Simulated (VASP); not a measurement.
# SnBrCl3 (R3m) in VASP: relaxation of cell and atoms with PBE

Aim: the relaxation of cell and atoms of SnBrCl3 with PBE.

Program: VASP 6.6.1. These are calculated values, not measurements. Logs are shortened: lines on timing, memory, paths and dates and some standing lists are left out, and cuts for length are marked.

## (1) The cell of the first run

It takes space group R3m (No. 160, trigonal). Conventional cell: a = 7.524 Å, b = 7.524 Å, c = 9.483 Å, α = 90.00°, β = 90.00°, γ = 120.00°. Sn (site symmetry 3m) has 6 Cl at 2.41 to 2.98 Å within 3.2 Å. Br (site symmetry 3m) has 12 Cl at 3.77 to 3.87 Å and 8 Sn at 4.51 to 4.97 Å within 5.0 Å. Within 3.2 Å of Cl (site symmetry m) lie 2 Sn at 2.41 to 2.98 Å.

The cell was generated, and may not be a known phase.

## (2) Relaxation of cell and atoms, PBE

File INCAR:

```
ALGO     = Normal         # electronic algorithm
EDIFF    = 1E-7           # SCF threshold, eV
EDIFFG   = -0.08          # ionic threshold
ENCUT    = 500            # plane-wave cutoff, eV
GGA      = PE             # functional
GGA_COMPAT= F            
IBRION   = 2              # ionic algorithm
ISIF     = 3              # what is computed and relaxed
ISMEAR   = 0              # smearing method
LASPH    = T              # aspherical terms in the spheres
LCHARG   = F              # write CHGCAR
LREAL    = F              # projectors in reciprocal space
LWAVE    = F              # write WAVECAR
NELM     = 120            # most SCF steps
NELMIN   = 4            
NSW      = 36             # ionic steps
PREC     = Accurate       # precision mode
SIGMA    = 0.15           # smearing width, eV
```

File KPOINTS:

```
k-points
0
Gamma
  2 2 2
```

File POSCAR:

```
SnBrCl3
1.0
    3.7622094500      2.1721126400      3.1609869200
   -3.7622094500      2.1721126400      3.1609869200
    0.0000000000     -4.3442252800      3.1609869200
Sn Br Cl
1 1 3
Direct
    0.4770829100      0.4770829100      0.4770829100
    0.0013040400      0.0013040400      0.0013040400
    0.0286681300      0.5054724800      0.5054724800
    0.5054724800      0.5054724800      0.0286681300
    0.5054724800      0.0286681300      0.5054724800
```

Potentials or basis: VASP PAW PBE potentials, release 64 (Sn_d, Br, Cl).

Started as:

```bash
> cat potpaw_PBE.64/Sn_d/POTCAR potpaw_PBE.64/Br/POTCAR potpaw_PBE.64/Cl/POTCAR > POTCAR
> mpirun -np 1 vasp_std > vasp.out
```

OUTCAR:

```text
EDIFF = 1E-7
   EDIFFG = -0.08
   ENCUT = 500
   GGA = PE
   IBRION = 2
   ISIF = 3
   ISMEAR = 0
   LASPH = T
   LREAL = F
   NELM = 120
   NELMIN = 4
   NSW = 36
   PREC = Accurate

 ion  position               nearest neighbor table
   1  0.477  0.477  0.477-   3 2.41   5 2.41   4 2.41   5 2.98   3 2.98   4 2.98
   2  0.001  0.001  0.001-
   3  0.029  0.505  0.505-   1 2.41   1 2.98
   4  0.505  0.505  0.029-   1 2.41   1 2.98
   5  0.505  0.029  0.505-   1 2.41   1 2.98

  LATTYP: Found a trigonal (rhomboedric) cell.
 ALAT       =     5.3725349301
 COS(alpha) =     0.0192519800

  Lattice vectors:

 A1 = (   3.7622094500,   2.1721126400,   3.1609869200)
 A2 = (  -3.7622094500,   2.1721126400,   3.1609869200)
 A3 = (   0.0000000000,  -4.3442252800,   3.1609869200)

Analysis of symmetry for initial positions (statically):
=====================================================================
 Subroutine PRICEL returns:
 Original cell was already a primitive cell.

 Routine SETGRP: Setting up the symmetry group for a
 trigonal (rhombohedral) supercell.

 Subroutine GETGRP returns: Found  6 space group operations
 (whereof  6 operations were pure point group operations)
 out of a pool of 12 trial point group operations.

The static configuration has the point symmetry C_3v.

Analysis of symmetry for dynamics (positions and initial velocities):
=====================================================================
 Subroutine PRICEL returns:
 Original cell was already a primitive cell.

 Routine SETGRP: Setting up the symmetry group for a
 trigonal (rhombohedral) supercell.

 Subroutine GETGRP returns: Found  6 space group operations
 (whereof  6 operations were pure point group operations)
 out of a pool of 12 trial point group operations.

The dynamic configuration has the point symmetry C_3v.

 Subroutine INISYM returns: Found  6 space group operations
 (whereof  6 operations are pure point group operations),
 and found     1 'primitive' translations

----------------------------------------------------------------------------------------

                                     Primitive cell

  volume of cell :     154.9884

  direct lattice vectors                    reciprocal lattice vectors
     3.762209450  2.172112640  3.160986920     0.132900628  0.076730214  0.105452298
    -3.762209450  2.172112640  3.160986920    -0.132900628  0.076730214  0.105452298
     0.000000000 -4.344225280  3.160986920     0.000000000 -0.153460427  0.105452298

  length of vectors
     5.372534930  5.372534930  5.372534932     0.186199597  0.186199597  0.186199596

  position of ions in fractional coordinates (direct lattice)
     0.477082910  0.477082910  0.477082910
     0.001304040  0.001304040  0.001304040
     0.028668130  0.505472480  0.505472480
     0.505472480  0.505472480  0.028668130
     0.505472480  0.028668130  0.505472480

  ion indices of the primitive-cell ions
   primitive index   ion index
                 1           1
                 2           2
                 3           3
                 4           4
                 5           5

----------------------------------------------------------------------------------------

 KPOINTS: k-points

Automatic generation of k-mesh.
 Grid dimensions read from file:
 generate k-points for:    2    2    2

 Generating k-lattice:

  Cartesian coordinates                     Fractional coordinates (reciprocal lattice)
     0.066450314  0.038365107  0.052726149     0.500000000 -0.000000000  0.000000000
    -0.066450314  0.038365107  0.052726149    -0.000000000  0.500000000  0.000000000
     0.000000000 -0.076730214  0.052726149     0.000000000  0.000000000  0.500000000

  Length of vectors
     0.093099798  0.093099798  0.093099798

  Shift w.r.t. Gamma in fractional coordinates (k-lattice)
     0.000000000  0.000000000  0.000000000

 Subroutine IBZKPT returns following result:
 ===========================================

 Found      4 irreducible k-points:

 Following reciprocal coordinates:
            Coordinates               Weight
  0.000000  0.000000  0.000000      1.000000
  0.500000  0.000000  0.000000      3.000000
  0.500000  0.500000  0.000000      3.000000
  0.500000  0.500000  0.500000      1.000000
   k-points           NKPTS =      4   k-points in BZ     NKDIM =      4   number of bands    NBANDS=     25
   number of dos      NEDOS =    301   number of ions     NIONS =      5
   total plane-waves  NPLWV =  64000
   dimension x,y,z NGX =    40 NGY =   40 NGZ =   40
   dimension x,y,z NGXF=    80 NGYF=   80 NGZF=   80
   ions per type =               1   1   3
   NGX,Y,Z   is equivalent  to a cutoff of  12.38, 12.38, 12.38 a.u.
   NGXF,Y,Z  is equivalent  to a cutoff of  24.75, 24.75, 24.75 a.u.
 SYSTEM =  unknown system
   PREC   = accura    normal or accurate (medium, high low for compatibility)
   ISTART =      0    job   : 0-new  1-cont  2-samecut
   ICHARG =      2    charge: 1-file 2-atom 10-const
   ISPIN  =      1    spin polarized calculation?
   LNONCOLLINEAR =      F non collinear calculations
   LSORBIT =      F    spin-orbit coupling
   LASPH  =      T    aspherical Exc in radial PAW
   ENCUT  =  500.0 eV  36.75 Ry    6.06 a.u.   9.80  9.80  9.80*2*pi/ulx,y,z
   NELM   =    120;   NELMIN=  4; NELMDL= -5     # of ELM steps
   EDIFF  = 0.1E-06   stopping-criterion for ELM
   LREAL  =      F    real-space projection
   EDIFFG = -.8E-01   stopping-criterion for IOM
   NSW    =     36    number of steps for IOM
   IBRION =      2    ionic relax: 0-MD 1-quasi-New 2-CG
   NFREE  =      1    steps in history (QN), initial steepest desc. (CG)
   ISIF   =      3    stress and relaxation
   ISYM   =      2    0-nonsym 1-usesym 2-fastsym
   POTIM  = 0.5000    time-step for ionic-motion
   TEBEG  =    0.0;   TEEND  =   0.0 temperature during run
   PSTRESS=    0.0 pullay stress
   NELECT =      42.0000    total number of electrons
   NUPDOWN=      -1.0000    fix difference up-down
   EMIN   =  10.00;   EMAX   =-10.00  energy-range for DOS
   EFERMI =   0.00;   METHOD = LEGACY
   ISMEAR =     0;   SIGMA  =   0.15  broadening in eV -4-tet -1-fermi 0-gaus
   EFERMI_NEDOS =   21; number of points for ismear=-14 and -15
   IALGO  =     38    algorithm
   IMIX   =      4    mixing-type and parameters
     AMIX     =   0.40;   BMIX     =  1.00
     AMIX_MAG =   1.60;   BMIX_MAG =  1.00
  volume/ion in A,a.u.               =      31.00       209.18
  Fermi-wavevector in a.u.,A,eV,Ry     =   1.059396  2.001967 15.270078  1.122319
  Thomas-Fermi vector in A             =   2.194740
   LORBIT       =      0    0 simple, 1 ext, 2 COOP (PROOUT), +10 PAW based schemes
   GGA     = PE    functional components
   LHFCALC =     F    Hartree Fock is set to
   AEXX    =    0.0000 exact exchange contribution
   IVDW    =     0    specifies the selected vdW correction
   LEPSILON=     F    determine dielectric tensor
   LRPA    =     F    only Hartree local field effects (RPA)
 conjugate gradient relaxation of ions
 non-spin polarized calculation
 Gauss-broadening in eV      SIGMA  =   0.15
  energy-cutoff  :      500.00
  volume of cell :      154.99
 maximum number of plane-waves:      3944
 NGX is ok and might be reduce to    40

--------------------------------------- Ionic step        1  -------------------------------------------

 number of electron      42.0000011 magnetization

 Free energy of the ion-electron system (eV)
  ---------------------------------------------------
  ext. energy  EPLUGINS =         0.00000000
  ---------------------------------------------------
  free energy    TOTEN  =       -12.90457949 eV

  energy without entropy =      -12.79121146  energy(sigma->0) =      -12.84789548

------------------------ aborting loop because EDIFF is reached ----------------------------------------

  FORCE on cell =-STRESS in cart. coord.  units (eV):
  Direction    XX          YY          ZZ          XY          YZ          ZX
  --------------------------------------------------------------------------------------
  -------------------------------------------------------------------------------------
  Total        0.8732585      0.8732585      0.3413019      0.0000000      0.0000000      0.0000000
  in kB        9.0272219      9.0272219      3.5281738      0.0000000      0.0000000      0.0000000
  external PRESSURE =       7.1942059 kB  Pullay stress =       0.0000000 kB
[... 98 lines left out ...]
  FREE ENERGIE OF THE ION-ELECTRON SYSTEM (eV)
  ---------------------------------------------------
  free  energy   TOTEN  =       -12.9435701863 eV

  energy  without entropy=      -12.8302865471  energy(sigma->0) =      -12.88692837

[... ionic steps 4 to 11 ...]

--------------------------------------- Ionic step       12  -------------------------------------------

 number of electron      42.0000000 magnetization

------------------------ aborting loop because EDIFF is reached ----------------------------------------

  FORCE on cell =-STRESS in cart. coord.  units (eV):
  Direction    XX          YY          ZZ          XY          YZ          ZX
  --------------------------------------------------------------------------------------
  -------------------------------------------------------------------------------------
  Total        0.1229446      0.1229446      0.1831740      0.0000000      0.0000000      0.0000000
  in kB        1.2997831      1.2997831      1.9365348      0.0000000      0.0000000      0.0000000
  external PRESSURE =       1.5120337 kB  Pullay stress =       0.0000000 kB
[... 63 lines left out ...]
  energy  without entropy=      -12.9548484288  energy(sigma->0) =      -13.01002247

--------------------------------------- Ionic step       14  -------------------------------------------

 number of electron      42.0000012 magnetization

 Free energy of the ion-electron system (eV)
  ---------------------------------------------------
  ext. energy  EPLUGINS =         0.00000000
  ---------------------------------------------------
  free energy    TOTEN  =       -13.06604899 eV

  energy without entropy =      -12.95619344  energy(sigma->0) =      -13.01112122

 E-fermi :   0.5231     XC(G=0):  -8.0756

 val. band max:        0.4801503555   @ k =   0.5000   0.5000   0.5000
 cond. band min:       0.5335297956   @ k =   0.0000   0.0000   0.0000
 fundamental gap:      0.0533794400
 Fermi energy:         0.5230905940

 k-point     1 :       0.0000    0.0000    0.0000
  band No.  band energies     occupation
      1     -20.8966      2.00000
      2     -20.8966      2.00000
      3     -20.8396      2.00000
      4     -20.7946      2.00000
      5     -20.7946      2.00000
      6     -14.2850      2.00000
[... 17 lines left out ...]
     24       6.8869      0.00000
     25       7.0433      0.00000

 k-point     2 :       0.5000    0.0000    0.0000
  band No.  band energies     occupation
      1     -20.8966      2.00000
      2     -20.8874      2.00000
      3     -20.8405      2.00000
      4     -20.7951      2.00000
      5     -20.7950      2.00000
      6     -14.0449      2.00000
[... 17 lines left out ...]
     24       6.0627      0.00000
     25       7.0849      0.00000

 k-point     3 :       0.5000    0.5000    0.0000
  band No.  band energies     occupation
      1     -20.8920      2.00000
      2     -20.8825      2.00000
      3     -20.8415      2.00000
      4     -20.7955      2.00000
      5     -20.7954      2.00000
      6     -13.8678      2.00000
[... 17 lines left out ...]
     24       4.6930      0.00000
     25       6.4001      0.00000

 k-point     4 :       0.5000    0.5000    0.5000
  band No.  band energies     occupation
      1     -20.8824      2.00000
      2     -20.8824      2.00000
      3     -20.8424      2.00000
      4     -20.7958      2.00000
      5     -20.7958      2.00000
      6     -13.8608      2.00000
[... 49 lines left out ...]
  FREE ENERGIE OF THE ION-ELECTRON SYSTEM (eV)
  ---------------------------------------------------
  free  energy   TOTEN  =       -13.0660489937 eV

  energy  without entropy=      -12.9561934368  energy(sigma->0) =      -13.01112122

 reached required accuracy - stopping structural energy minimisation
```

Wall time 4.1 min (1 thread of Intel Xeon (Emerald Rapids), shared host); peak memory 0.25 GiB.

Results:

```
Free energy                           : -13.0660 eV
Relaxed volume                        : 30.77 Å³/atom
Relaxed cell                          : a = 5.364 Å, b = 5.364 Å, c = 5.364 Å, α = 87.36°, β = 87.36°, γ = 87.36°
Space group after relaxing (to 0.1 Å) : R3m (No. 160)
Energy gained by relaxing             : 32.3 meV/atom
Ionic steps                           : 14
Pressure after relaxing               : -0.3 GPa
Largest force after relaxing          : 0.058 eV/Å
Band gap on the k mesh                : zero (bands 21 and 22 overlap by 0.18 eV)
```

Forces on the atoms (eV/Å):
```
Sn   0.000  0.000 -0.016
Br   0.000  0.000  0.050
Cl   0.049  0.028 -0.011
Cl   0.000 -0.056 -0.011
Cl  -0.049  0.028 -0.011
```

Step by step:
```tsv
step	energy change (eV)	largest force (eV/Å)	pressure (GPa)	volume (Å³)
1	0.0000	0.5709	0.72	154.99
2	-0.0373	0.2812	-0.41	158.13
3	-0.0390	0.3580	-0.69	158.98
4	-0.0646	0.3204	-0.54	157.08
5	-0.1122	0.2358	-0.06	151.46
6	-0.0678	0.3023	1.03	140.60
7	-0.1187	0.2147	0.21	148.54
8	-0.1290	0.1989	0.06	149.55
9	-0.1472	0.1210	-0.33	152.59
10	-0.1538	0.1152	0.13	151.27
11	-0.1539	0.1146	0.17	151.14
12	-0.1567	0.1000	0.15	151.55
13	-0.1606	0.1001	0.11	152.63
14	-0.1615	0.0576	-0.30	153.85
```

Final structure:
```xyz
5
Lattice="3.7044 2.1387 3.2365 -3.7044 2.1387 3.2365 0.0000 -4.2774 3.2365" Properties=species:S:1:pos:R:3 pbc="T T T"
Sn    0.0000    0.0000    4.3634
Br    0.0000    0.0000    0.1878
Cl   -1.9345   -1.1169    3.3960
Cl    0.0000    2.2337    3.3960
Cl    1.9345   -1.1169    3.3960
```

Levels at points of the mesh, in eV from the Fermi level:
```csv
k point,band 17,band 18,band 19,band 20,band 21,band 22,band 23,band 24
"(0.00, 0.00, 0.00)",-1.74,-1.74,-1.55,-0.08,0.01,0.01,4.85,6.36
"(0.50, 0.00, 0.00)",-1.73,-1.62,-0.58,-0.26,-0.15,-0.15,4.38,5.54
"(0.50, 0.50, 0.00)",-1.87,-1.23,-0.47,-0.18,-0.11,1.05,3.66,4.17
"(0.50, 0.50, 0.50)",-1.25,-1.19,-0.04,0.04,0.04,1.83,3.26,3.53
```

Caveat: the k points lie up to 0.59 Å⁻¹ apart in the final cell; semilocal functionals underestimate gaps, and a narrow one can read as zero; spin-orbit coupling is left out, which moves the levels of the heavy elements; the relaxation stopped at a loose force limit of 0.08 eV/Å, so its end isn't a converged minimum.

The gap in the log of VASP goes by the Fermi energy; the results here count the filled bands.